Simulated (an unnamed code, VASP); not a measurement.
## HC12 in VASP and in the unnamed code

```
CELL_PARAMETERS angstrom
4.88927 0.00000 0.00000
-2.44463 6.77393 0.00000
0.00000 0.00000 22.76841
ATOMIC_POSITIONS crystal
C 0.40208 0.30416 0.17568
C 0.40208 0.80416 0.17568
C 0.90208 0.30416 0.17568
C 0.90208 0.80416 0.17568
C 0.16304 0.32608 0.20598
C 0.16304 0.82608 0.20598
C 0.66304 0.32608 0.20598
C 0.66304 0.82608 0.20598
C 0.18464 0.36928 0.26663
C 0.18464 0.86928 0.26663
C 0.68464 0.36928 0.26663
C 0.68464 0.86928 0.26663
C 0.44616 0.39233 0.29605
C 0.44616 0.89233 0.29605
C 0.94616 0.39233 0.29605
C 0.94616 0.89233 0.29605
C 0.47156 0.44313 0.35911
C 0.47156 0.94313 0.35911
C 0.97156 0.44313 0.35911
C 0.97156 0.94313 0.35911
C 0.23270 0.46540 0.38511
C 0.23270 0.96540 0.38511
C 0.73270 0.46540 0.38511
C 0.73270 0.96540 0.38511
H 0.23270 0.92028 0.46110
H 0.23270 0.01053 0.46110
```

Alike in both runs: task single point; functional LDA; k mesh 6 × 4 × 1; occupations gaussian, width 0.05 eV; no spin polarisation.

|  | VASP | unnamed code |
| --- | --- | --- |
| version | VASP 6.6.1 | unnamed code |
| potentials or method | VASP PAW LDA potentials, release 64 (C, H), cutoff 520 eV | scalar-relativistic, plane waves, PAW |
| valence electrons in the cell | 98 | 98 |

The unnamed code gave:

- gap on the k mesh at the Fermi level (eV): none
- rms of the force components (eV/Å): 1.479

**Question.** What did VASP give for the same quantities?

**Answer.** gap on the k mesh at the Fermi level (eV): none; rms of the force components (eV/Å): 1.480.

LDA's correlation is that of Perdew and Zunger in VASP and of Perdew and Wang (1992) in the unnamed code. Atom by atom the forces differ by 0.024 eV/Å (rms over components). A gap of «none» marks a metal or a gap that the smearing closes. The unnamed code's warnings: xc potential rough in thin density.

Run times:

|  | VASP | unnamed code |
| --- | --- | --- |
| wall time | not given | 114 s |
| run on | 1 core | 2 threads |
| processor | Intel Xeon 6975P-C (Granite Rapids) | Arm Neoverse N1 |
| launch command | `mpirun -np 1 vasp_std > vasp.out` | `dft run input.yaml --threads 2 --pin off --max-ram 6144MiB --backend cpu --events-out ev --progress --plain --runs-dir out` |

Each run was timed once on a shared host, so it is rough. A run may also have computed things that aren't shown. The unnamed code was a development build. These times show the scale of the cost.
